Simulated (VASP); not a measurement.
Here is a VASP 6.6.1 calculation.

Contents of INCAR:

```
SYSTEM = NaCl
ALGO = Normal
EDIFF = 1E-7
EDIFFG = -0.002
ENCUT = 500
GGA = PS
GGA_COMPAT = .False.
IBRION = 2
ISIF = 3
ISMEAR = 0
LASPH = .True.
LCHARG = .False.
LREAL = .False.
LWAVE = .False.
NELM = 120
NELMIN = 4
NSW = 100
PREC = Accurate
SIGMA = 0.02
```

File KPOINTS:

```
k-points
0
Gamma
  8 8 8
  0 0 0
```

The input POSCAR:

```
NaCl
1.0
    0.0000000000      2.8000000000      2.8000000000
    2.8000000000      0.0000000000      2.8000000000
    2.8000000000      2.8000000000      0.0000000000
Na Cl
1 1
Direct
    0.0000000000      0.0000000000      0.0000000000
    0.5000000000      0.5000000000      0.5000000000
```

Potentials or basis: VASP PAW PBE potentials, release 64 (Na_pv, Cl).

Run with:

```console
$ cat potpaw_PBE.64/Na_pv/POTCAR potpaw_PBE.64/Cl/POTCAR > POTCAR
$ mpirun -np 1 vasp_std > vasp.out
```

(1) Estimate the relaxed cell.

(2) Estimate the relaxed volume.

(3) Estimate the space group after relaxing (to 0.1 Å).

(4) What does it give for the band gap on the k mesh?

Answers

(1) a = 3.960 Å, b = 3.960 Å, c = 3.960 Å, α = 60.00°, β = 60.00°, γ = 60.00°.

(2) 21.96 Å³/atom.

(3) Fm-3m (No. 225).

(4) 5.01 eV.

Caveat: the PAW data sets were made with another functional, which shifts forces and pressure a little.

The PBEsol cell relaxation behind this (2 atoms in its input) took 24 s (wall time) on one MPI rank of Intel Xeon (Emerald Rapids). The host was shared with other jobs, which can slow a run.
